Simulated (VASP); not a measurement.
# ScAlN2 (P6/mmm) in VASP: relaxation of cell and atoms with PBE

Aim: the relaxation of cell and atoms of ScAlN2 with PBE.

Program: VASP 6.6.1. These are calculated values, not measurements. Logs are shortened: lines on timing, memory, paths and dates and some standing lists are left out, and cuts for length are marked.

## 1. The cell of the first run

The structure is hexagonal, space group P6/mmm (No. 191). Conventional cell: a = 3.873 Å, b = 3.873 Å, c = 4.354 Å, α = 90.00°, β = 90.00°, γ = 120.00°. Sc (site symmetry 6/mmm) has 2 Al at 2.18 Å and 6 N at 2.24 Å within 2.9 Å. Within 2.9 Å of Al (site symmetry 6/mmm) lie 2 Sc at 2.18 Å. N (site symmetry -6m2) has 3 N at 2.24 Å and 3 Sc at 2.24 Å within 3.0 Å.

The cell was generated, and may not be a known phase.

## 2. Relaxation of cell and atoms, PBE

Contents of INCAR:

```
SYSTEM = ScAlN2
PREC     = Accurate       ! precision mode
ENCUT    = 1330           ! plane-wave cutoff, eV
EDIFF    = 1E-7           ! SCF threshold, eV
ISMEAR   = 0              ! smearing method
SIGMA    = 0.1            ! smearing width, eV
LREAL    = .FALSE.        ! projectors in reciprocal space
LASPH    = .TRUE.         ! aspherical terms in the spheres
NELM     = 120            ! most SCF steps
ALGO     = Normal         ! electronic algorithm
ISIF     = 3              ! what is computed and relaxed
LWAVE    = .FALSE.        ! write WAVECAR
LCHARG   = .FALSE.        ! write CHGCAR
GGA      = PE             ! functional
IBRION   = 2              ! ionic algorithm
NSW      = 90             ! ionic steps
EDIFFG   = -0.04          ! ionic threshold
GGA_COMPAT= .FALSE.      
NELMIN   = 4
```

Contents of KPOINTS:

```
regular mesh
0
G
  6 6 4
  0 0 0
```

Contents of POSCAR:

```
ScAlN2
1.0
    3.8730378000      0.0000000000      0.0000000000
   -1.9365189000      3.3541491200      0.0000000000
    0.0000000000      0.0000000000      4.3544410400
Sc Al N
1 1 2
Direct
    0.0000000000      0.0000000000      0.5000000000
    0.0000000000      0.0000000000      0.0000000000
    0.3333333300      0.6666666700      0.5000000000
    0.6666666700      0.3333333300      0.5000000000
```

Potentials or basis: VASP PAW PBE potentials, release 64 (Sc_sv, Al, N_h).

Command:

```sh
cat potpaw_PBE.64/Sc_sv/POTCAR potpaw_PBE.64/Al/POTCAR potpaw_PBE.64/N_h/POTCAR > POTCAR
mpirun -np 1 vasp_std > vasp.out
```

OUTCAR:

```text
SYSTEM = ScAlN2
   PREC = Accurate
   ENCUT = 1330
   EDIFF = 1E-7
   ISMEAR = 0
   LREAL = .FALSE.
   LASPH = .TRUE.
   NELM = 120
   ISIF = 3
   GGA = PE
   IBRION = 2
   NSW = 90
   EDIFFG = -0.04
   NELMIN = 4

 ion  position               nearest neighbor table
   1  0.000  0.000  0.500-   2 2.18   2 2.18   4 2.24   3 2.24   3 2.24   4 2.24   4 2.24   3 2.24

   2  0.000  0.000  0.000-   1 2.18   1 2.18
   3  0.333  0.667  0.500-   1 2.24   1 2.24   1 2.24
   4  0.667  0.333  0.500-   1 2.24   1 2.24   1 2.24

  LATTYP: Found a hexagonal cell.
 ALAT       =     3.8730378000
 C/A-ratio  =     1.1242960345

  Lattice vectors:

 A1 = (   3.8730378000,   0.0000000000,   0.0000000000)
 A2 = (  -1.9365189000,   3.3541491200,   0.0000000000)
 A3 = (   0.0000000000,   0.0000000000,   4.3544410400)

Analysis of symmetry for initial positions (statically):
=====================================================================
 Subroutine PRICEL returns:
 Original cell was already a primitive cell.

 Routine SETGRP: Setting up the symmetry group for a
 hexagonal supercell.

 Subroutine GETGRP returns: Found 24 space group operations
 (whereof 24 operations were pure point group operations)
 out of a pool of 24 trial point group operations.

The static configuration has the point symmetry D_6h.

Analysis of symmetry for dynamics (positions and initial velocities):
=====================================================================
 Subroutine PRICEL returns:
 Original cell was already a primitive cell.

 Routine SETGRP: Setting up the symmetry group for a
 hexagonal supercell.

 Subroutine GETGRP returns: Found 24 space group operations
 (whereof 24 operations were pure point group operations)
 out of a pool of 24 trial point group operations.

The dynamic configuration has the point symmetry D_6h.

 Subroutine INISYM returns: Found 24 space group operations
 (whereof 24 operations are pure point group operations),
 and found     1 'primitive' translations

----------------------------------------------------------------------------------------

                                     Primitive cell

  volume of cell :      56.5674

  direct lattice vectors                    reciprocal lattice vectors
     3.873037800  0.000000000  0.000000000     0.258195260  0.149069103  0.000000000
    -1.936518900  3.354149120  0.000000000     0.000000000  0.298138206  0.000000000
     0.000000000  0.000000000  4.354441040     0.000000000  0.000000000  0.229650601

  length of vectors
     3.873037800  3.873037796  4.354441040     0.298138205  0.298138206  0.229650601

  position of ions in fractional coordinates (direct lattice)
     0.000000000  0.000000000  0.500000000
     0.000000000  0.000000000  0.000000000
     0.333333330  0.666666670  0.500000000
     0.666666670  0.333333330  0.500000000

  ion indices of the primitive-cell ions
   primitive index   ion index
                 1           1
                 2           2
                 3           3
                 4           4

----------------------------------------------------------------------------------------

 KPOINTS: regular mesh

Automatic generation of k-mesh.
 Grid dimensions read from file:
 generate k-points for:    6    6    4

 Generating k-lattice:

  Cartesian coordinates                     Fractional coordinates (reciprocal lattice)
     0.043032543  0.024844850  0.000000000     0.166666667  0.000000000  0.000000000
     0.000000000  0.049689701  0.000000000     0.000000000  0.166666667  0.000000000
     0.000000000  0.000000000  0.057412650     0.000000000  0.000000000  0.250000000

  Length of vectors
     0.049689701  0.049689701  0.057412650

  Shift w.r.t. Gamma in fractional coordinates (k-lattice)
     0.000000000  0.000000000  0.000000000

 Subroutine IBZKPT returns following result:
 ===========================================

 Found     21 irreducible k-points:

 Following reciprocal coordinates:
            Coordinates               Weight
  0.000000  0.000000  0.000000      1.000000
  0.166667  0.000000  0.000000      6.000000
  0.333333  0.000000  0.000000      6.000000
  0.500000  0.000000  0.000000      3.000000
  0.166667  0.166667  0.000000      6.000000
  0.333333  0.166667  0.000000     12.000000
[... 13 lines left out ...]
  0.333333  0.166667  0.500000     12.000000
  0.333333  0.333333  0.500000      2.000000
   k-points           NKPTS =     21   k-points in BZ     NKDIM =     21   number of bands    NBANDS=     16
   number of dos      NEDOS =    301   number of ions     NIONS =      4
   total plane-waves  NPLWV = 124416
   dimension x,y,z NGX =    48 NGY =   48 NGZ =   54
   dimension x,y,z NGXF=    96 NGYF=   96 NGZF=  108
   ions per type =               1   1   2
   NGX,Y,Z   is equivalent  to a cutoff of  20.60, 20.60, 20.62 a.u.
   NGXF,Y,Z  is equivalent  to a cutoff of  41.21, 41.21, 41.23 a.u.
 SYSTEM =  ScAlN2
   PREC   = accura    normal or accurate (medium, high low for compatibility)
   ISTART =      0    job   : 0-new  1-cont  2-samecut
   ICHARG =      2    charge: 1-file 2-atom 10-const
   ISPIN  =      1    spin polarized calculation?
   LNONCOLLINEAR =      F non collinear calculations
   LSORBIT =      F    spin-orbit coupling
   LASPH  =      T    aspherical Exc in radial PAW
   ENCUT  = 1330.0 eV  97.75 Ry    9.89 a.u.  11.52 11.52 12.95*2*pi/ulx,y,z
   NELM   =    120;   NELMIN=  4; NELMDL= -5     # of ELM steps
   EDIFF  = 0.1E-06   stopping-criterion for ELM
   LREAL  =      F    real-space projection
   EDIFFG = -.4E-01   stopping-criterion for IOM
   NSW    =     90    number of steps for IOM
   IBRION =      2    ionic relax: 0-MD 1-quasi-New 2-CG
   NFREE  =      1    steps in history (QN), initial steepest desc. (CG)
   ISIF   =      3    stress and relaxation
   ISYM   =      2    0-nonsym 1-usesym 2-fastsym
   POTIM  = 0.5000    time-step for ionic-motion
   TEBEG  =    0.0;   TEEND  =   0.0 temperature during run
   PSTRESS=    0.0 pullay stress
   NELECT =      24.0000    total number of electrons
   NUPDOWN=      -1.0000    fix difference up-down
   EMIN   =  10.00;   EMAX   =-10.00  energy-range for DOS
   EFERMI =   0.00;   METHOD = LEGACY
   ISMEAR =     0;   SIGMA  =   0.10  broadening in eV -4-tet -1-fermi 0-gaus
   EFERMI_NEDOS =   21; number of points for ismear=-14 and -15
   IALGO  =     38    algorithm
   IMIX   =      4    mixing-type and parameters
     AMIX     =   0.40;   BMIX     =  1.00
     AMIX_MAG =   1.60;   BMIX_MAG =  1.00
  volume/ion in A,a.u.               =      14.14        95.43
  Fermi-wavevector in a.u.,A,eV,Ry     =   1.230145  2.324638 20.589117  1.513257
  Thomas-Fermi vector in A             =   2.365005
   LORBIT       =      0    0 simple, 1 ext, 2 COOP (PROOUT), +10 PAW based schemes
   GGA     = PE    functional components
   LHFCALC =     F    Hartree Fock is set to
   AEXX    =    0.0000 exact exchange contribution
   IVDW    =     0    specifies the selected vdW correction
   LEPSILON=     F    determine dielectric tensor
   LRPA    =     F    only Hartree local field effects (RPA)
 conjugate gradient relaxation of ions
 non-spin polarized calculation
 Gauss-broadening in eV      SIGMA  =   0.10
  energy-cutoff  :     1330.00
  volume of cell :       56.57
 maximum number of plane-waves:      6260
 NGX is ok and might be reduce to    48

--------------------------------------- Ionic step        1  -------------------------------------------

 number of electron      24.0000000 magnetization

 Free energy of the ion-electron system (eV)
  ---------------------------------------------------
  ext. energy  EPLUGINS =         0.00000000
  ---------------------------------------------------
  free energy    TOTEN  =       -19.42250157 eV

  energy without entropy =      -19.40721423  energy(sigma->0) =      -19.41485790

 E-fermi :   4.8231     XC(G=0): -10.2813

 val. band max:        4.8003461795   @ k =   0.1667   0.0000   0.0000
 cond. band min:       4.8905095863   @ k =   0.1667   0.0000   0.2500
 fundamental gap:      0.0901634068
 Fermi energy:         4.8231095961

 k-point     1 :       0.0000    0.0000    0.0000
  band No.  band energies     occupation
      1     -43.1482      2.00000
      2     -22.4877      2.00000
      3     -21.7190      2.00000
      4     -21.7190      2.00000
      5     -10.4302      2.00000
      6      -5.7066      2.00000
[... 8 lines left out ...]
     15       7.1159      0.00000
     16       8.3935      0.00000

 k-point     2 :       0.1667    0.0000    0.0000
  band No.  band energies     occupation
      1     -43.1462      2.00000
      2     -22.4847      2.00000
      3     -21.7657      2.00000
      4     -21.7278      2.00000
      5     -10.1190      2.00000
      6      -6.2652      2.00000
[... 8 lines left out ...]
     15       7.3209      0.00000
     16       7.4190      0.00000
[... 448 lines left out ...]
 VOLUME and BASIS-vectors are now :
 -----------------------------------------------------------------------------
  energy-cutoff  :     1330.00
  volume of cell :       70.90
      direct lattice vectors                 reciprocal lattice vectors
     3.778494096  0.000000000 -0.000000000     0.264655700  0.152799040  0.000000000
    -1.889247048  3.272271871 -0.000000000    -0.000000000  0.305598080  0.000000000
     0.000000000 -0.000000000  5.734011729     0.000000000  0.000000000  0.174397969

 POSITION                                       TOTAL-FORCE (eV/Angst)
 -----------------------------------------------------------------------------------
     -1.88925      3.27227      2.86701         0.000000      0.000000      0.000000
     -1.88925      3.27227     -0.00000         0.000000      0.000000      0.000000
     -0.00000      2.18151      2.86701         0.000000     -0.000000     -0.000000
      1.88925      1.09076      2.86701        -0.000000      0.000000      0.000000
 -----------------------------------------------------------------------------------
    total drift:                               -0.000000      0.000000      0.000000

  FREE ENERGIE OF THE ION-ELECTRON SYSTEM (eV)
  ---------------------------------------------------
  free  energy   TOTEN  =       -22.3090634281 eV

  energy  without entropy=      -22.2981121564  energy(sigma->0) =      -22.30358779

--------------------------------------- Ionic step        4  -------------------------------------------

 number of electron      23.9999999 magnetization

 Free energy of the ion-electron system (eV)
  ---------------------------------------------------
  ext. energy  EPLUGINS =         0.00000000
  ---------------------------------------------------
  free energy    TOTEN  =       -22.32311873 eV

  energy without entropy =      -22.30327041  energy(sigma->0) =      -22.31319457

 E-fermi :   3.1561     XC(G=0):  -9.2188

 val. band max:        3.1199437698   @ k =   0.3333   0.0000   0.5000
 cond. band min:       3.2000519026   @ k =   0.3333   0.3333   0.5000
 fundamental gap:      0.0801081328
 Fermi energy:         3.1560564837

 k-point     1 :       0.0000    0.0000    0.0000
  band No.  band energies     occupation
      1     -45.1671      2.00000
      2     -24.0435      2.00000
      3     -23.7611      2.00000
      4     -23.7611      2.00000
      5     -12.2605      2.00000
      6      -7.0385      2.00000
[... 8 lines left out ...]
     15       5.9521      0.00000
     16       6.3724      0.00000

 k-point     2 :       0.1667    0.0000    0.0000
  band No.  band energies     occupation
      1     -45.1641      2.00000
      2     -24.0398      2.00000
      3     -23.8211      2.00000
      4     -23.7727      2.00000
      5     -11.9136      2.00000
      6      -7.7237      2.00000
[... 8 lines left out ...]
     15       5.5859      0.00000
     16       6.2592      0.00000
[... 372 lines left out ...]
 VOLUME and BASIS-vectors are now :
 -----------------------------------------------------------------------------
  energy-cutoff  :     1330.00
  volume of cell :       72.66
      direct lattice vectors                 reciprocal lattice vectors
     3.766088496  0.000000000 -0.000000000     0.265527483  0.153302364  0.000000000
    -1.883044248  3.261528306 -0.000000000    -0.000000000  0.306604728  0.000000000
     0.000000000 -0.000000000  5.915032793     0.000000000  0.000000000  0.169060770

 POSITION                                       TOTAL-FORCE (eV/Angst)
 -----------------------------------------------------------------------------------
      0.00000     -0.00000      2.95752         0.000000      0.000000      0.000000
      0.00000      0.00000     -0.00000         0.000000      0.000000      0.000000
     -0.00000      2.17435      2.95752         0.000000     -0.000000      0.000000
      1.88304      1.08718      2.95752        -0.000000     -0.000000      0.000000
 -----------------------------------------------------------------------------------
    total drift:                                0.000000      0.000000      0.000000

  FREE ENERGIE OF THE ION-ELECTRON SYSTEM (eV)
  ---------------------------------------------------
  free  energy   TOTEN  =       -22.3231187326 eV

  energy  without entropy=      -22.3032704064  energy(sigma->0) =      -22.31319457

 reached required accuracy - stopping structural energy minimisation
```

It took 3.3 min on 1 thread of Intel Xeon Platinum 8488C (Sapphire Rapids), shared host; peak memory 0.41 GiB.

What came out:

```
Free energy                           : -22.3231 eV
Relaxed volume                        : 18.16 Å³/atom
Relaxed cell                          : a = 3.766 Å, b = 3.766 Å, c = 5.915 Å, α = 90.00°, β = 90.00°, γ = 120.00°
Space group after relaxing (to 0.1 Å) : P6/mmm (No. 191)
Energy gained by relaxing             : 725.2 meV/atom
Ionic steps                           : 4
Pressure after relaxing               : 0.1 GPa
Band gap on the k mesh                : zero (bands 12 and 13 overlap by 1.65 eV)
```

Step by step:
```tsv
step	energy change (eV)	largest force (eV/Å)	pressure (GPa)	volume (Å³)
1	0.0000	0.0000	19.60	56.57
2	-2.8660	0.0000	1.02	70.01
3	-2.8866	0.0000	0.66	70.90
4	-2.9006	0.0000	0.06	72.66
```

Final structure:
```xyz
4
Lattice="3.7661 0.0000 0.0000 -1.8830 3.2615 0.0000 0.0000 0.0000 5.9150" Properties=species:S:1:pos:R:3 pbc="T T T"
Sc    0.0000    0.0000    2.9575
Al    0.0000    0.0000    0.0000
N     0.0000    2.1744    2.9575
N     1.8830    1.0872    2.9575
```

Levels at points of the mesh, in eV from the Fermi level:
| k point | band 9 | band 10 | band 11 | band 12 | band 13 | band 14 | band 15 | band 16 |
| --- | --- | --- | --- | --- | --- | --- | --- | --- |
| (0.00, 0.00, 0.00) | -5.06 | -3.90 | 0.75 | 1.22 | 1.22 | 1.77 | 2.80 | 3.22 |
| (0.50, 0.00, 0.00) | -3.05 | -2.75 | -1.14 | -1.06 | -0.08 | 1.09 | 1.90 | 2.79 |
| (0.00, 0.00, 0.50) | -5.06 | -2.24 | -1.31 | 0.74 | 1.24 | 1.24 | 2.96 | 2.96 |
| (0.50, 0.00, 0.50) | -3.50 | -2.97 | -0.56 | -0.11 | -0.08 | 0.06 | 1.06 | 2.17 |

Caveat: the k points lie up to 0.32 Å⁻¹ apart in the final cell, too coarse for converged energies and pressures of a metal; the volume moved by over 15 % at a fixed basis, so the end points are rough.

The gap in the log of VASP goes by the Fermi energy; the results here count the filled bands.